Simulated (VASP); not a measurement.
# AlBAs2 (P-4m2) in VASP: further runs

Runs on AlBAs2. Level: PBE. Tasks: relaxation of cell and atoms, single point.

All numbers are computed with VASP 6.6.1; they aren't measurements. Logs are shortened: lines on timing, memory, paths and dates and some standing lists are left out, and cuts for length are marked.

**1. The cell of the first run**

It takes space group P-4m2 (No. 115, tetragonal). The conventional cell has a = 3.690 Å, b = 3.690 Å, c = 5.219 Å, α = 90.00°, β = 90.00°, γ = 90.00°. Within 3.0 Å of Al (site symmetry -4m2) lie 4 As at 2.26 Å. B (site symmetry -4m2) has 4 As at 2.26 Å within 3.0 Å. As (site symmetry 2mm) has 2 Al at 2.26 Å and 2 B at 2.26 Å within 3.0 Å.

**2. Relaxation of cell and atoms, PBE**

Contents of INCAR:

```
  PREC = Accurate
  ENCUT = 500
  EDIFF = 1E-7
  ISMEAR = 0
  SIGMA = 0.1
  LREAL = F
  LASPH = T
  NELM = 120
  ALGO = Normal
  ISIF = 3
  LWAVE = F
  LCHARG = F
  GGA = PE
  IBRION = 2
  NSW = 90
  EDIFFG = -0.04
  GGA_COMPAT = F
  NELMIN = 4
```

Contents of KPOINTS:

```
Automatic mesh
0
Gamma
  6 6 4
```

Contents of POSCAR:

```
AlBAs2
1.0
    3.6904005400      0.0000000000      0.0000000000
    0.0000000000      3.6904005400      0.0000000000
    0.0000000000      0.0000000000      5.2190144900
Al B As
1 1 2
Direct
    0.5000000000      0.5000000000      0.5000000000
    0.0000000000      0.0000000000      0.0000000000
    0.0000000000      0.5000000000      0.2500000000
    0.5000000000      0.0000000000      0.7500000000
```

Potentials or basis: VASP PAW PBE potentials, release 64 (Al, B, As).

Command:

```console
$ cat potpaw_PBE.64/Al/POTCAR potpaw_PBE.64/B/POTCAR potpaw_PBE.64/As/POTCAR > POTCAR
$ mpirun -np 1 vasp_std > vasp.out
```

OUTCAR:

```text
PREC = Accurate
   ENCUT = 500
   EDIFF = 1E-7
   ISMEAR = 0
   LREAL = F
   LASPH = T
   NELM = 120
   ISIF = 3
   GGA = PE
   IBRION = 2
   NSW = 90
   EDIFFG = -0.04
   NELMIN = 4

 ion  position               nearest neighbor table
   1  0.500  0.500  0.500-   3 2.26   4 2.26   4 2.26   3 2.26
   2  0.000  0.000  0.000-   3 2.26   4 2.26   3 2.26   4 2.26
   3  0.000  0.500  0.250-   1 2.26   2 2.26   2 2.26   1 2.26
   4  0.500  0.000  0.750-   1 2.26   2 2.26   1 2.26   2 2.26

  LATTYP: Found a simple tetragonal cell.
 ALAT       =     3.6904005400
 C/A-ratio  =     1.4142135612

  Lattice vectors:

 A1 = (   3.6904005400,   0.0000000000,   0.0000000000)
 A2 = (   0.0000000000,   3.6904005400,   0.0000000000)
 A3 = (   0.0000000000,   0.0000000000,   5.2190144900)

Analysis of symmetry for initial positions (statically):
=====================================================================
 Subroutine PRICEL returns:
 Original cell was already a primitive cell.

 Routine SETGRP: Setting up the symmetry group for a
 simple tetragonal supercell.

 Subroutine GETGRP returns: Found  8 space group operations
 (whereof  8 operations were pure point group operations)
 out of a pool of 16 trial point group operations.

The static configuration has the point symmetry D_2d.

Analysis of symmetry for dynamics (positions and initial velocities):
=====================================================================
 Subroutine PRICEL returns:
 Original cell was already a primitive cell.

 Routine SETGRP: Setting up the symmetry group for a
 simple tetragonal supercell.

 Subroutine GETGRP returns: Found  8 space group operations
 (whereof  8 operations were pure point group operations)
 out of a pool of 16 trial point group operations.

The dynamic configuration has the point symmetry D_2d.

 Subroutine INISYM returns: Found  8 space group operations
 (whereof  8 operations are pure point group operations),
 and found     1 'primitive' translations

----------------------------------------------------------------------------------------

                                     Primitive cell

  volume of cell :      71.0781

  direct lattice vectors                    reciprocal lattice vectors
     3.690400540  0.000000000  0.000000000     0.270973297  0.000000000  0.000000000
     0.000000000  3.690400540  0.000000000     0.000000000  0.270973297  0.000000000
     0.000000000  0.000000000  5.219014490     0.000000000  0.000000000  0.191607056

  length of vectors
     3.690400540  3.690400540  5.219014490     0.270973297  0.270973297  0.191607056

  position of ions in fractional coordinates (direct lattice)
     0.500000000  0.500000000  0.500000000
     0.000000000  0.000000000  0.000000000
     0.000000000  0.500000000  0.250000000
     0.500000000  0.000000000  0.750000000

  ion indices of the primitive-cell ions
   primitive index   ion index
                 1           1
                 2           2
                 3           3
                 4           4

----------------------------------------------------------------------------------------

 KPOINTS: Automatic mesh

Automatic generation of k-mesh.
 Grid dimensions read from file:
 generate k-points for:    6    6    4

 Generating k-lattice:

  Cartesian coordinates                     Fractional coordinates (reciprocal lattice)
     0.045162216  0.000000000  0.000000000     0.166666667  0.000000000  0.000000000
     0.000000000  0.045162216  0.000000000     0.000000000  0.166666667  0.000000000
     0.000000000  0.000000000  0.047901764     0.000000000  0.000000000  0.250000000

  Length of vectors
     0.045162216  0.045162216  0.047901764

  Shift w.r.t. Gamma in fractional coordinates (k-lattice)
     0.000000000  0.000000000  0.000000000

 Subroutine IBZKPT returns following result:
 ===========================================

 Found     30 irreducible k-points:

 Following reciprocal coordinates:
            Coordinates               Weight
  0.000000  0.000000  0.000000      1.000000
  0.166667  0.000000  0.000000      4.000000
  0.333333  0.000000  0.000000      4.000000
  0.500000  0.000000  0.000000      2.000000
  0.166667  0.166667  0.000000      4.000000
  0.333333  0.166667  0.000000      8.000000
[... 16 lines left out ...]
  0.333333  0.000000  0.500000      4.000000
  0.500000  0.000000  0.500000      2.000000
 [... further k-points ...]
   k-points           NKPTS =     30   k-points in BZ     NKDIM =     30   number of bands    NBANDS=     12
   number of dos      NEDOS =    301   number of ions     NIONS =      4
   total plane-waves  NPLWV =  31360
   dimension x,y,z NGX =    28 NGY =   28 NGZ =   40
   dimension x,y,z NGXF=    56 NGYF=   56 NGZF=   80
   ions per type =               1   1   2
   NGX,Y,Z   is equivalent  to a cutoff of  12.61, 12.61, 12.74 a.u.
   NGXF,Y,Z  is equivalent  to a cutoff of  25.23, 25.23, 25.48 a.u.
 SYSTEM =  unknown system
   PREC   = accura    normal or accurate (medium, high low for compatibility)
   ISTART =      0    job   : 0-new  1-cont  2-samecut
   ICHARG =      2    charge: 1-file 2-atom 10-const
   ISPIN  =      1    spin polarized calculation?
   LNONCOLLINEAR =      F non collinear calculations
   LSORBIT =      F    spin-orbit coupling
   LASPH  =      T    aspherical Exc in radial PAW
   ENCUT  =  500.0 eV  36.75 Ry    6.06 a.u.   6.73  6.73  9.52*2*pi/ulx,y,z
   NELM   =    120;   NELMIN=  4; NELMDL= -5     # of ELM steps
   EDIFF  = 0.1E-06   stopping-criterion for ELM
   LREAL  =      F    real-space projection
   EDIFFG = -.4E-01   stopping-criterion for IOM
   NSW    =     90    number of steps for IOM
   IBRION =      2    ionic relax: 0-MD 1-quasi-New 2-CG
   NFREE  =      1    steps in history (QN), initial steepest desc. (CG)
   ISIF   =      3    stress and relaxation
   ISYM   =      2    0-nonsym 1-usesym 2-fastsym
   POTIM  = 0.5000    time-step for ionic-motion
   TEBEG  =    0.0;   TEEND  =   0.0 temperature during run
   PSTRESS=    0.0 pullay stress
   NELECT =      16.0000    total number of electrons
   NUPDOWN=      -1.0000    fix difference up-down
   EMIN   =  10.00;   EMAX   =-10.00  energy-range for DOS
   EFERMI =   0.00;   METHOD = LEGACY
   ISMEAR =     0;   SIGMA  =   0.10  broadening in eV -4-tet -1-fermi 0-gaus
   EFERMI_NEDOS =   21; number of points for ismear=-14 and -15
   IALGO  =     38    algorithm
   IMIX   =      4    mixing-type and parameters
     AMIX     =   0.40;   BMIX     =  1.00
     AMIX_MAG =   1.60;   BMIX_MAG =  1.00
  volume/ion in A,a.u.               =      17.77       119.91
  Fermi-wavevector in a.u.,A,eV,Ry     =   0.995871  1.881923 13.493695  0.991759
  Thomas-Fermi vector in A             =   2.127920
   LORBIT       =      0    0 simple, 1 ext, 2 COOP (PROOUT), +10 PAW based schemes
   GGA     = PE    functional components
   LHFCALC =     F    Hartree Fock is set to
   AEXX    =    0.0000 exact exchange contribution
   IVDW    =     0    specifies the selected vdW correction
   LEPSILON=     F    determine dielectric tensor
   LRPA    =     F    only Hartree local field effects (RPA)
 conjugate gradient relaxation of ions
 non-spin polarized calculation
 Gauss-broadening in eV      SIGMA  =   0.10
  energy-cutoff  :      500.00
  volume of cell :       71.08
 maximum number of plane-waves:      1868
 NGX is ok and might be reduce to    28

--------------------------------------- Ionic step        1  -------------------------------------------

 number of electron      15.9999998 magnetization

 Free energy of the ion-electron system (eV)
  ---------------------------------------------------
  ext. energy  EPLUGINS =         0.00000000
  ---------------------------------------------------
  free energy    TOTEN  =       -19.07435150 eV

  energy without entropy =      -19.07435149  energy(sigma->0) =      -19.07435149

------------------------ aborting loop because EDIFF is reached ----------------------------------------

  FORCE on cell =-STRESS in cart. coord.  units (eV):
  Direction    XX          YY          ZZ          XY          YZ          ZX
  --------------------------------------------------------------------------------------
  -------------------------------------------------------------------------------------
  Total        4.0122064      4.0122064      3.3752425      0.0000000     -0.0000000      0.0000000
  in kB       90.4395380     90.4395380     76.0816726      0.0000000     -0.0000000      0.0000000
  external PRESSURE =      85.6535829 kB  Pullay stress =       0.0000000 kB
[... 23 lines left out ...]
  energy  without entropy=      -19.0743514875  energy(sigma->0) =      -19.07435149

--------------------------------------- Ionic step        2  -------------------------------------------

 number of electron      15.9999999 magnetization

 E-fermi :   4.2235     XC(G=0):  -9.2211

 val. band max:        3.9799016113   @ k =   0.0000   0.0000   0.0000
 cond. band min:       4.4747070144   @ k =   0.5000   0.0000   0.5000
 fundamental gap:      0.4948054031
 Fermi energy:         4.2235210581

 k-point     1 :       0.0000    0.0000    0.0000
  band No.  band energies     occupation
      1      -8.8532      2.00000
      2      -6.2656      2.00000
      3      -2.4712      2.00000
      4       0.8139      2.00000
      5       0.8139      2.00000
      6       3.8940      2.00000
      7       3.9799      1.99943
      8       3.9799      1.99943
      9       4.4747      0.00038
     10       4.8262      0.00000
     11       6.4850      0.00000
     12       7.2429      0.00000
[... 532 lines left out ...]
  energy  without entropy=      -19.9167209264  energy(sigma->0) =      -19.91672095

--------------------------------------- Ionic step        7  -------------------------------------------

 number of electron      15.9999999 magnetization

 Free energy of the ion-electron system (eV)
  ---------------------------------------------------
  ext. energy  EPLUGINS =         0.00000000
  ---------------------------------------------------
  free energy    TOTEN  =       -19.91879518 eV

  energy without entropy =      -19.91879510  energy(sigma->0) =      -19.91879514

 E-fermi :   5.3552     XC(G=0):  -9.5965

 val. band max:        5.0416238176   @ k =   0.0000   0.0000   0.0000
 cond. band min:       5.6687725107   @ k =   0.5000   0.0000   0.5000
 fundamental gap:      0.6271486932
 Fermi energy:         5.3552183962

 k-point     1 :       0.0000    0.0000    0.0000
  band No.  band energies     occupation
      1      -8.6594      2.00000
      2      -5.7942      2.00000
      3      -2.2074      2.00000
      4       1.5429      2.00000
      5       1.5429      2.00000
      6       4.5665      2.00000
      7       5.0416      1.99999
      8       5.0416      1.99999
      9       5.7699      0.00000
     10       5.7820      0.00000
     11       7.9792      0.00000
     12       8.2674      0.00000
[... 376 lines left out ...]
  FREE ENERGIE OF THE ION-ELECTRON SYSTEM (eV)
  ---------------------------------------------------
  free  energy   TOTEN  =       -19.9187951833 eV

  energy  without entropy=      -19.9187950991  energy(sigma->0) =      -19.91879514

 reached required accuracy - stopping structural energy minimisation
```

It took 94 s on 1 thread of Intel Xeon (Emerald Rapids), shared host; peak memory 0.2 GiB.

Results:

```yaml
Free_energy: -19.9188 eV
Relaxed_volume: 18.52 Å³/atom
Relaxed_cell: a = 3.686 Å, b = 3.686 Å, c = 5.453 Å, α = 90.00°, β = 90.00°, γ = 90.00°
Space_group_after_relaxing_to_0.1_Å: P-4m2 (No. 115)
Energy_gained_by_relaxing: 211.1 meV/atom
Ionic_steps: 7
Pressure_after_relaxing: 0.1 GPa
Largest_force_after_relaxing: 0.018 eV/Å
Band_gap_on_the_k_mesh: 0.63 eV (least direct gap 0.73 eV)
```

Forces in eV/Å, atoms in the order of the input:
```
Al   0.000  0.000  0.000
B    0.000  0.000  0.000
As   0.000  0.000 -0.018
As   0.000  0.000  0.018
```

Step by step:
```
step  energy change (eV)  largest force (eV/Å)  pressure (GPa)  volume (Å³)
   1              0.0000                3.8306            8.57        71.08
   2             -0.6527                0.0242           -6.41        81.30
   3             -0.7047                0.7174           -4.12        78.88
   4             -0.8284                0.0305           -0.45        74.74
   5             -0.8303                0.1389            0.10        74.23
   6             -0.8424                0.0438            0.10        74.15
   7             -0.8444                0.0182            0.10        74.10
```

Final structure:
```
CELL_PARAMETERS angstrom
3.68619 0.00000 0.00000
0.00000 3.68619 0.00000
0.00000 0.00000 5.45314
ATOMIC_POSITIONS crystal
Al 0.50000 0.50000 0.50000
B 0.00000 0.00000 0.00000
As 0.00000 0.50000 0.21197
As 0.50000 0.00000 0.78803
```

Caveat: semilocal functionals underestimate gaps, and a narrow one can read as zero. A k mesh can miss the band edges.

**3. Single point, PBE**

This run uses another cell than the first one, of 18.49 Å³/atom.

Contents of INCAR:

```
SYSTEM = AlBAs2
  ALGO = Normal
  EDIFF = 1E-6
  ENCUT = 500
  GGA = PE
  GGA_COMPAT = .False.
  ISIF = 2
  ISMEAR = 0
  LASPH = .True.
  LCHARG = .False.
  LREAL = .False.
  LWAVE = .False.
  NBANDS = 16
  NELM = 120
  PREC = Accurate
  SIGMA = 0.1
```

Contents of KPOINTS:

```
k-points
0
Gamma
  6 6 4
  0 0 0
```

Contents of POSCAR:

```
AlBAs2
1.0
    3.6831125756      0.0000000000      0.0000000000
    0.0000000000      3.6831125756      0.0000000000
    0.0000000000      0.0000000000      5.4511207005
Al B As
1 1 2
Direct
    0.5000000000      0.5000000000      0.5000000000
    0.0000000000      0.0000000000      0.0000000000
    0.0000000000      0.5000000000      0.2119375132
    0.5000000000      0.0000000000      0.7880624868
```

Potentials or basis: VASP PAW PBE potentials, release 64 (Al, B, As).

Command:

```console
$ cat potpaw_PBE.64/Al/POTCAR potpaw_PBE.64/B/POTCAR potpaw_PBE.64/As/POTCAR > POTCAR
$ mpirun -np 1 vasp_std > vasp.out
```

OUTCAR:

```text
SYSTEM = AlBAs2
   EDIFF = 1E-6
   ENCUT = 500
   GGA = PE
   ISIF = 2
   ISMEAR = 0
   LASPH = .True.
   LREAL = .False.
   NELM = 120
   PREC = Accurate

 ion  position               nearest neighbor table
   1  0.500  0.500  0.500-   3 2.42   4 2.42   4 2.42   3 2.42
   2  0.000  0.000  0.000-   3 2.17   4 2.17   3 2.17   4 2.17
   3  0.000  0.500  0.212-   2 2.17   2 2.17   1 2.42   1 2.42
   4  0.500  0.000  0.788-   2 2.17   2 2.17   1 2.42   1 2.42

  LATTYP: Found a simple tetragonal cell.
 ALAT       =     3.6831125756
 C/A-ratio  =     1.4800309761

  Lattice vectors:

 A1 = (   3.6831125756,   0.0000000000,   0.0000000000)
 A2 = (   0.0000000000,   3.6831125756,   0.0000000000)
 A3 = (   0.0000000000,   0.0000000000,   5.4511207005)

Analysis of symmetry for initial positions (statically):
=====================================================================
 Subroutine PRICEL returns:
 Original cell was already a primitive cell.

 Routine SETGRP: Setting up the symmetry group for a
 simple tetragonal supercell.
[... 173 lines left out ...]

 val. band max:        5.0637995694   @ k =   0.0000   0.0000   0.0000
 cond. band min:       5.6943358559   @ k =   0.5000   0.0000   0.5000
 fundamental gap:      0.6305362865
 Fermi energy:         5.3790771670

 k-point     1 :       0.0000    0.0000    0.0000
  band No.  band energies     occupation
      1      -8.6549      2.00000
      2      -5.7824      2.00000
      3      -2.1989      2.00000
      4       1.5572      2.00000
      5       1.5572      2.00000
      6       4.5845      2.00000
[... 433 lines left out ...]
      3      -2.4828      2.00000
      4      -1.8534      2.00000
      5       2.6141      2.00000
      6       3.2860      2.00000
[... 8 lines left out ...]
     15      12.4166      0.00000
     16      13.5426      0.00000

 [... further k-points ...]

------------------------ aborting loop because EDIFF is reached ----------------------------------------

  FORCE on cell =-STRESS in cart. coord.  units (eV):
  Direction    XX          YY          ZZ          XY          YZ          ZX
  --------------------------------------------------------------------------------------
  -------------------------------------------------------------------------------------
  Total        0.1338888      0.1338888      0.1299656      0.0000000      0.0000000      0.0000000
  in kB        2.9009418      2.9009418      2.8159388      0.0000000      0.0000000      0.0000000
  external PRESSURE =       2.8726075 kB  Pullay stress =       0.0000000 kB

 VOLUME and BASIS-vectors are now :
 -----------------------------------------------------------------------------
  energy-cutoff  :      500.00
  volume of cell :       73.95
      direct lattice vectors                 reciprocal lattice vectors
     3.683112576  0.000000000  0.000000000     0.271509485  0.000000000  0.000000000
     0.000000000  3.683112576  0.000000000     0.000000000  0.271509485  0.000000000
     0.000000000  0.000000000  5.451120700     0.000000000  0.000000000  0.183448515

 POSITION                                       TOTAL-FORCE (eV/Angst)
 -----------------------------------------------------------------------------------
      1.84156      1.84156      2.72556         0.000000     -0.000000      0.000000
      0.00000      0.00000      0.00000         0.000000      0.000000      0.000000
      0.00000      1.84156      1.15530         0.000000      0.000000     -0.019403
      1.84156      0.00000      4.29582         0.000000     -0.000000      0.019403
 -----------------------------------------------------------------------------------
    total drift:                               -0.000000      0.000000     -0.000000

  FREE ENERGIE OF THE ION-ELECTRON SYSTEM (eV)
  ---------------------------------------------------
  free  energy   TOTEN  =       -19.9189368523 eV

  energy  without entropy=      -19.9189367766  energy(sigma->0) =      -19.91893681
```

Wall time 37 s (1 thread of Intel Xeon (Emerald Rapids), shared host); peak memory 0.19 GiB.

Results:

* Free energy: -19.9189 eV
* Pressure: 0.3 GPa
* Largest force: 0.019 eV/Å
* Band gap on the k mesh: 0.63 eV (least direct gap 0.73 eV)

Forces on the atoms (eV/Å):
```
Al   0.000  0.000  0.000
B    0.000  0.000  0.000
As   0.000  0.000 -0.019
As   0.000  0.000  0.019
```

Levels at points of the mesh, in eV from the valence-band top:
| k point | band 5 | band 6 | band 7 | band 8 | band 9 | band 10 | band 11 | band 12 |
| --- | --- | --- | --- | --- | --- | --- | --- | --- |
| (0.00, 0.00, 0.00) | -3.51 | -0.48 | 0.00 | 0.00 | 0.73 | 0.74 | 2.95 | 3.23 |
| (0.50, 0.00, 0.00) | -4.65 | -3.86 | -2.51 | -0.71 | 1.95 | 3.68 | 4.09 | 4.93 |
| (0.50, 0.50, 0.00) | -3.83 | -3.50 | -3.50 | -2.85 | 0.89 | 0.89 | 1.25 | 1.45 |
| (0.00, 0.00, 0.50) | -3.20 | -3.20 | -1.05 | -1.05 | 1.12 | 1.52 | 3.35 | 4.27 |
| (0.50, 0.00, 0.50) | -2.45 | -1.78 | -1.72 | -0.62 | 0.63 | 2.21 | 3.35 | 4.09 |
| (0.50, 0.50, 0.50) | -4.49 | -4.44 | -4.15 | -4.15 | 3.88 | 3.88 | 4.02 | 5.13 |

Caveat: semilocal functionals underestimate gaps, and a narrow one can read as zero.

(Continued in part 2 of 2.)
